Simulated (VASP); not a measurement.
# C (P-1) in VASP: notebook

C is run at these levels: PBE+D3(BJ); tasks: single point.

Program: VASP 6.6.1. These are calculated values, not measurements. Logs are shortened: lines on timing, memory, paths and dates and some standing lists are left out, and cuts for length are marked.

### 1 The cell of the first run

The typed cell holds 10 atoms: a = 3.650 Å, b = 2.465 Å, c = 12.159 Å, α = 88.06°, β = 81.83°, γ = 90.00°.

### 2 Single point, PBE+D3(BJ) (the part above a cut slid along it)

Contents of INCAR:

```
SYSTEM = C
PREC = Accurate
ENCUT = 520
EDIFF = 1E-6
ISMEAR = 0
SIGMA = 0.05
LREAL = .False.
LASPH = .True.
NELM = 100
ALGO = Normal
ISIF = 2
LWAVE = .False.
LCHARG = .False.
GGA = PE
IVDW = 12
NBANDS = 31
```

Contents of KPOINTS:

```
Automatic mesh
0
Gamma
  7 11 3
  0 0 0
```

Contents of POSCAR:

```
C
1.0
    0.0000000000      1.4231463890     -3.3609366400
   -2.4649618524      0.0000000000      0.0000000000
   -0.4108269754     11.7506994337      3.0984518336
C
10
Direct
    0.3530432366      1.2819775871      0.7081344776
    0.7504110841      0.3909249254      0.0544504475
    0.9010691223      0.8636880908      0.2178714550
    0.0517271604      0.3364512562      0.3812924625
    0.2023851985      0.8092144217      0.5447134701
    0.8002469540      0.8818382400      0.1089705600
   -0.0490950079      0.3546014054      0.2723915676
    0.1015630302      0.8273645708      0.4358125751
    0.2522210683      0.3001277362      0.5992335826
    0.4028791065      0.7728909016      0.7626545901
```

Potentials or basis: VASP PAW PBE potentials, release 64 (C).

Command:

```console
$ cat potpaw_PBE.64/C/POTCAR > POTCAR
$ mpirun -np 1 vasp_std > vasp.out
```

OUTCAR:

```text
SYSTEM = C
   PREC = Accurate
   ENCUT = 520
   EDIFF = 1E-6
   ISMEAR = 0
   LREAL = .False.
   LASPH = .True.
   NELM = 100
   ISIF = 2
   GGA = PE
   IVDW = 12
 IVDW          = 12

 ion  position               nearest neighbor table
   1  0.353  0.282  0.708-  10 1.42  10 1.42   9 1.42
   2  0.750  0.391  0.054-   6 1.42   6 1.42
   3  0.901  0.864  0.218-   7 1.42   7 1.42   6 1.42
   4  0.052  0.336  0.381-   7 1.42   8 1.42   8 1.42
   5  0.202  0.809  0.545-   9 1.42   9 1.42   8 1.42
   6  0.800  0.882  0.109-   2 1.42   2 1.42   3 1.42
   7  0.951  0.355  0.272-   4 1.42   3 1.42   3 1.42
   8  0.102  0.827  0.436-   4 1.42   4 1.42   5 1.42
   9  0.252  0.300  0.599-   5 1.42   5 1.42   1 1.42
  10  0.403  0.773  0.763-   1 1.42   1 1.42

  LATTYP: Found a triclinic cell.
 ALAT       =     2.4649618524
 B/A-ratio  =     1.7867351814
 C/A-ratio  =     5.0775950778
 COS(alpha) =     0.0013920352
 COS(beta)  =     0.2297675669
 COS(gamma) =     0.5596800301

  Lattice vectors:

 A1 = (   2.4649618524,   0.0000000000,   0.0000000000)
 A2 = (   2.4649618524,  -1.4231463890,   3.3609366400)
 A3 = (   2.8757888278, -10.3275530447,  -6.4593884736)

Analysis of symmetry for initial positions (statically):
=====================================================================
 Subroutine PRICEL returns:
 Original cell was already a primitive cell.

 Routine SETGRP: Setting up the symmetry group for a
 triclinic supercell.

 Subroutine GETGRP returns: Found  2 space group operations
 (whereof  1 operations were pure point group operations)
 out of a pool of  2 trial point group operations.

The static configuration has the point symmetry C_1 .
 The point group associated with its full space group is S_2 .

Analysis of symmetry for dynamics (positions and initial velocities):
=====================================================================
 Subroutine PRICEL returns:
 Original cell was already a primitive cell.

 Routine SETGRP: Setting up the symmetry group for a
 triclinic supercell.

 Subroutine GETGRP returns: Found  2 space group operations
 (whereof  1 operations were pure point group operations)
 out of a pool of  2 trial point group operations.

The dynamic configuration has the point symmetry C_1 .
 The point group associated with its full space group is S_2 .

 Subroutine INISYM returns: Found  2 space group operations
 (whereof  1 operations are pure point group operations),
 and found     1 'primitive' translations

----------------------------------------------------------------------------------------

                                     Primitive cell

  volume of cell :     108.2190

  direct lattice vectors                    reciprocal lattice vectors
     0.000000000  1.423146389 -3.360936640     0.000000000  0.070575095 -0.267651969
    -2.464961852  0.000000000  0.000000000    -0.405685791 -0.012758975 -0.005402628
    -0.410826975 11.750699434  3.098451834     0.000000000  0.076553852  0.032415767

  length of vectors
     3.649827495  2.464961852 12.159281218     0.276800326  0.405922334  0.083134074

  position of ions in fractional coordinates (direct lattice)
     0.353043237  0.281977587  0.708134478
     0.750411084  0.390924925  0.054450448
     0.901069122  0.863688091  0.217871455
     0.051727160  0.336451256  0.381292462
     0.202385198  0.809214422  0.544713470
     0.800246954  0.881838240  0.108970560
     0.950904992  0.354601405  0.272391568
     0.101563030  0.827364571  0.435812575
     0.252221068  0.300127736  0.599233583
     0.402879107  0.772890902  0.762654590

  ion indices of the primitive-cell ions
   primitive index   ion index
                 1           1
                 2           2
                 3           3
                 4           4
                 5           5
                 6           6
                 7           7
                 8           8
                 9           9
                10          10

----------------------------------------------------------------------------------------

 KPOINTS: Automatic mesh

Automatic generation of k-mesh.
 Grid dimensions read from file:
 generate k-points for:    7   11    3

 Generating k-lattice:

  Cartesian coordinates                     Fractional coordinates (reciprocal lattice)
     0.000000000  0.010082156 -0.038235996     0.142857143  0.000000000 -0.000000000
    -0.036880526 -0.001159907 -0.000491148    -0.000000000  0.090909091  0.000000000
     0.000000000  0.025517951  0.010805256     0.000000000  0.000000000  0.333333333

  Length of vectors
     0.039542904  0.036902030  0.027711358

  Shift w.r.t. Gamma in fractional coordinates (k-lattice)
     0.000000000  0.000000000  0.000000000

 Subroutine IBZKPT returns following result:
 ===========================================

 Found    116 irreducible k-points:

 Following reciprocal coordinates:
            Coordinates               Weight
  0.000000  0.000000  0.000000      1.000000
  0.142857  0.000000  0.000000      2.000000
  0.285714  0.000000  0.000000      2.000000
  0.428571  0.000000  0.000000      2.000000
  0.000000  0.090909  0.000000      2.000000
  0.142857  0.090909  0.000000      2.000000
[... 16 lines left out ...]
 -0.428571  0.272727  0.000000      2.000000
 -0.285714  0.272727 -0.000000      2.000000
 [... further k-points ...]
   k-points           NKPTS =    116   k-points in BZ     NKDIM =    116   number of bands    NBANDS=     31
   number of dos      NEDOS =    301   number of ions     NIONS =     10
   total plane-waves  NPLWV =  45360
   dimension x,y,z NGX =    28 NGY =   18 NGZ =   90
   dimension x,y,z NGXF=    56 NGYF=   36 NGZF=  180
   ions per type =              10
   NGX,Y,Z   is equivalent  to a cutoff of  12.75, 12.14, 12.31 a.u.
   NGXF,Y,Z  is equivalent  to a cutoff of  25.51, 24.28, 24.61 a.u.
 SYSTEM =  C
   PREC   = accura    normal or accurate (medium, high low for compatibility)
   ISTART =      0    job   : 0-new  1-cont  2-samecut
   ICHARG =      2    charge: 1-file 2-atom 10-const
   ISPIN  =      1    spin polarized calculation?
   LNONCOLLINEAR =      F non collinear calculations
   LSORBIT =      F    spin-orbit coupling
   LASPH  =      T    aspherical Exc in radial PAW
   ENCUT  =  520.0 eV  38.22 Ry    6.18 a.u.   6.79  4.58 22.61*2*pi/ulx,y,z
   NELM   =    100;   NELMIN=  2; NELMDL= -5     # of ELM steps
   EDIFF  = 0.1E-05   stopping-criterion for ELM
   LREAL  =      F    real-space projection
   EDIFFG = 0.1E-04   stopping-criterion for IOM
   NSW    =      0    number of steps for IOM
   IBRION =     -1    ionic relax: 0-MD 1-quasi-New 2-CG
   NFREE  =      0    steps in history (QN), initial steepest desc. (CG)
   ISIF   =      2    stress and relaxation
   ISYM   =      2    0-nonsym 1-usesym 2-fastsym
   POTIM  = 0.5000    time-step for ionic-motion
   TEBEG  =    0.0;   TEEND  =   0.0 temperature during run
   PSTRESS=    0.0 pullay stress
   NELECT =      40.0000    total number of electrons
   NUPDOWN=      -1.0000    fix difference up-down
   EMIN   =  10.00;   EMAX   =-10.00  energy-range for DOS
   EFERMI =   0.00;   METHOD = LEGACY
   ISMEAR =     0;   SIGMA  =   0.05  broadening in eV -4-tet -1-fermi 0-gaus
   EFERMI_NEDOS =   21; number of points for ismear=-14 and -15
   IALGO  =     38    algorithm
   IMIX   =      4    mixing-type and parameters
     AMIX     =   0.40;   BMIX     =  1.00
     AMIX_MAG =   1.60;   BMIX_MAG =  1.00
  volume/ion in A,a.u.               =      10.82        73.03
  Fermi-wavevector in a.u.,A,eV,Ry     =   1.174880  2.220202 18.780721  1.380344
  Thomas-Fermi vector in A             =   2.311270
   LORBIT       =      0    0 simple, 1 ext, 2 COOP (PROOUT), +10 PAW based schemes
   GGA     = PE    functional components
   LHFCALC =     F    Hartree Fock is set to
   AEXX    =    0.0000 exact exchange contribution
   IVDW    =    12    specifies the selected vdW correction
   LEPSILON=     F    determine dielectric tensor
   LRPA    =     F    only Hartree local field effects (RPA)
 non-spin polarized calculation
 Gauss-broadening in eV      SIGMA  =   0.05
  energy-cutoff  :      520.00
  volume of cell :      108.22
 maximum number of plane-waves:      2940
   NGX = 13   NGY =  9   NGZ = 45

 number of electron      40.0000004 magnetization

 Free energy of the ion-electron system (eV)
  ---------------------------------------------------
  ext. energy  EPLUGINS =         0.00000000
  ---------------------------------------------------
  free energy    TOTEN  =       -85.62587052 eV

  energy without entropy =      -85.62271438  energy(sigma->0) =      -85.62429245

 E-fermi :   2.2958     XC(G=0):  -9.2488

 val. band max:        2.2936320062   @ k =  -0.0000   0.3636   0.3333
 cond. band min:       2.2978839427   @ k =  -0.4286   0.0909   0.3333
 fundamental gap:      0.0042519365
 Fermi energy:         2.2957887321

 k-point     1 :       0.0000    0.0000    0.0000
  band No.  band energies     occupation
      1     -17.0255      2.00000
      2     -16.2482      2.00000
      3     -15.0964      2.00000
      4     -13.5883      2.00000
      5     -12.0960      2.00000
      6      -9.2551      2.00000
[... 23 lines left out ...]
     30      10.6701      0.00000
     31      11.3555      0.00000

 k-point     2 :       0.1429    0.0000    0.0000
  band No.  band energies     occupation
      1     -16.9783      2.00000
      2     -16.2107      2.00000
      3     -15.0720      2.00000
      4     -13.5794      2.00000
      5     -12.1028      2.00000
      6      -9.2713      2.00000
[... 23 lines left out ...]
     30      10.7064      0.00000
     31      11.0856      0.00000

 k-point     3 :       0.2857    0.0000    0.0000
  band No.  band energies     occupation
      1     -16.8662      2.00000
      2     -16.1241      2.00000
      3     -15.0186      2.00000
      4     -13.5630      2.00000
      5     -12.1207      2.00000
      6      -9.3098      2.00000
[... 23 lines left out ...]
     30      11.0849      0.00000
     31      11.5232      0.00000

 k-point     4 :       0.4286    0.0000    0.0000
  band No.  band energies     occupation
      1     -16.7691      2.00000
      2     -16.0527      2.00000
      3     -14.9779      2.00000
      4     -13.5540      2.00000
      5     -12.1377      2.00000
      6      -9.3426      2.00000
[... 23 lines left out ...]
     30      11.6901      0.00000
     31      12.0383      0.00000

 k-point     5 :       0.0000    0.0909    0.0000
  band No.  band energies     occupation
      1     -16.8781      2.00000
      2     -16.1022      2.00000
      3     -14.9532      2.00000
      4     -13.4504      2.00000
      5     -11.9673      2.00000
      6      -9.1494      2.00000
[... 23 lines left out ...]
     30      11.0987      0.00000
     31      11.4186      0.00000
[... 542 lines left out ...]
     30      11.7453      0.00000
     31      11.9013      0.00000

 k-point    22 :       0.4286    0.2727    0.0000
  band No.  band energies     occupation
      1     -15.4720      2.00000
      2     -14.7652      2.00000
      3     -13.7116      2.00000
      4     -12.3326      2.00000
      5     -10.9811      2.00000
      6      -8.8185      2.00000
[... 23 lines left out ...]
     30      12.5537      0.00000
     31      12.8807      0.00000

 k-point    23 :      -0.4286    0.2727    0.0000
  band No.  band energies     occupation
      1     -15.4720      2.00000
      2     -14.7653      2.00000
      3     -13.7115      2.00000
      4     -12.3330      2.00000
      5     -10.9805      2.00000
      6      -8.8191      2.00000
[... 23 lines left out ...]
     30      12.6116      0.00000
     31      12.8802      0.00000

 k-point    24 :      -0.2857    0.2727   -0.0000
  band No.  band energies     occupation
      1     -15.5610      2.00000
      2     -14.8309      2.00000
      3     -13.7490      2.00000
      4     -12.3425      2.00000
      5     -10.9648      2.00000
      6      -8.8253      2.00000
[... 23 lines left out ...]
     30      11.7744      0.00000
     31      12.1672      0.00000

 [... further k-points ...]

------------------------ aborting loop because EDIFF is reached ----------------------------------------

 Edisp (eV)   -1.38039

 E8    (eV) :    -0.3931

  FORCE on cell =-STRESS in cart. coord.  units (eV):
  Direction    XX          YY          ZZ          XY          YZ          ZX
  --------------------------------------------------------------------------------------
  -------------------------------------------------------------------------------------
  Total      -0.56916    -0.94596    -0.23953    -0.05676    -0.07008    -0.01094
  in kB      -8.42642   -14.00485    -3.54618    -0.84028    -1.03746    -0.16203
  external pressure =       -8.66 kB  Pullay stress =        0.00 kB

 VOLUME and BASIS-vectors are now :
 -----------------------------------------------------------------------------
  energy-cutoff  :      520.00
  volume of cell :      108.22
      direct lattice vectors                 reciprocal lattice vectors
     0.000000000  1.423146389 -3.360936640     0.000000000  0.070575095 -0.267651969
    -2.464961852  0.000000000  0.000000000    -0.405685791 -0.012758975 -0.005402628
    -0.410826975 11.750699434  3.098451834     0.000000000  0.076553852  0.032415767

 POSITION                                       TOTAL-FORCE (eV/Angst)
 -----------------------------------------------------------------------------------
     -0.98598      8.82351      1.00756        -0.004307      2.447650      0.099483
     -0.98598      1.70778     -2.35337        -0.018101      1.220985      0.033781
     -2.21847      3.84250     -2.35337        -0.001701      0.754055      0.030560
     -0.98598      4.55407      1.00756         0.000021      0.097876      0.010055
     -2.21847      6.68879      1.00756        -0.000049      0.102343      0.010297
     -2.21847      2.41935     -2.35194         0.004307     -2.447650     -0.099483
     -0.98598      4.55407     -2.35194         0.000049     -0.102343     -0.010297
     -2.21847      5.26564      1.00900        -0.000021     -0.097876     -0.010055
     -0.98598      7.40036      1.00900         0.001701     -0.754055     -0.030560
     -2.21847      9.53508      1.00900         0.018101     -1.220985     -0.033781
 -----------------------------------------------------------------------------------
    total drift:                                0.000017     -0.000012     -0.000006

  FREE ENERGIE OF THE ION-ELECTRON SYSTEM (eV)
  ---------------------------------------------------
  free  energy   TOTEN  =       -87.0062609479 eV

  energy  without entropy=      -87.0031048140  energy(sigma->0) =      -87.00468288
```

Run time: 7.4 min. Hardware: 1 thread of Intel Xeon 8259CL, shared host; peak memory 0.37 GiB.

What came out:

```
Free energy                : -87.0063 eV
Pressure                   : -0.9 GPa
Largest force              : 2.450 eV/Å
Band gap on the k mesh     : zero (bands 20 and 21 overlap by 0.02 eV)
Dispersion energy per atom : -0.138 eV
```

Forces in eV/Å, atoms in the order of the input:
```
C   -0.004  2.448  0.099
C   -0.018  1.221  0.034
C   -0.002  0.754  0.031
C    0.000  0.098  0.010
C    0.000  0.102  0.010
C    0.004 -2.448 -0.099
C    0.000 -0.102 -0.010
C    0.000 -0.098 -0.010
C    0.002 -0.754 -0.031
C    0.018 -1.221 -0.034
```

Caveat: the cell differs from its parent crystal (the part above a cut slid along it); forces of over 1 eV/Å act on the atoms, so gaps and moduli don't describe the material at rest.

### 3 Single point, PBE+D3(BJ) (the part above a cut slid along it)

Contents of INCAR:

```
  PREC = Accurate
  ENCUT = 520
  EDIFF = 1E-6
  ISMEAR = 0
  SIGMA = 0.05
  LREAL = False
  LASPH = True
  NELM = 100
  ALGO = Normal
  ISIF = 2
  LWAVE = False
  LCHARG = False
  GGA = PE
  IVDW = 12
  NBANDS = 31
```

Contents of KPOINTS:

```
Automatic mesh
0
Gamma
  7 11 3
```

Contents of POSCAR:

```
C
1.0
    0.0000000000      1.4231463890     -3.3609366400
   -2.4649618524      0.0000000000      0.0000000000
   -0.8216539508      9.2574305735      2.7033001462
C
10
Direct
    0.4154686865      1.1035810032      0.8892569905
    0.7552111522      0.3772075114      0.0683774659
    0.9202755358      0.8088008843      0.2735973470
    0.0853399193      0.2403942573      0.4788172282
    0.2504043029      0.6719876302      0.6840371093
    0.8098532314      0.8543858616      0.1368424153
   -0.0250823850      0.2859792345      0.3420622965
    0.1399819985      0.7175726075      0.5472821776
    0.3050463821      0.1491659804      0.7525020588
    0.4701107657      0.5807593534      0.9577219399
```

Potentials or basis: VASP PAW PBE potentials, release 64 (C).

Command:

```console
$ cat potpaw_PBE.64/C/POTCAR > POTCAR
$ mpirun -np 1 vasp_std > vasp.out
```

Run time: 6.1 min. Hardware: 1 thread of Intel Xeon 8259CL, shared host; peak memory 0.33 GiB.

Results (log left out):

* Free energy: -91.8267 eV
* Pressure: -1.3 GPa
* Largest force: 5.499 eV/Å
* Dispersion energy per atom: -0.161 eV

Forces on the atoms (eV/Å):
```
C   -0.258  0.074  0.109
C   -3.887 -1.498  3.591
C   -0.409  0.151 -0.514
C   -0.037  0.041  0.062
C   -0.027  0.044 -0.014
C    0.258 -0.074 -0.109
C    0.027 -0.044  0.014
C    0.037 -0.041 -0.062
C    0.409 -0.151  0.514
C    3.887  1.498 -3.591
```

Stress tensor (GPa, compression positive):
```
 -1.24 -13.49   4.32
-13.49  -2.59   3.10
  4.32   3.10  -0.23
```

Caveat: the cell differs from its parent crystal (the part above a cut slid along it); forces of over 1 eV/Å act on the atoms, so gaps and moduli don't describe the material at rest.
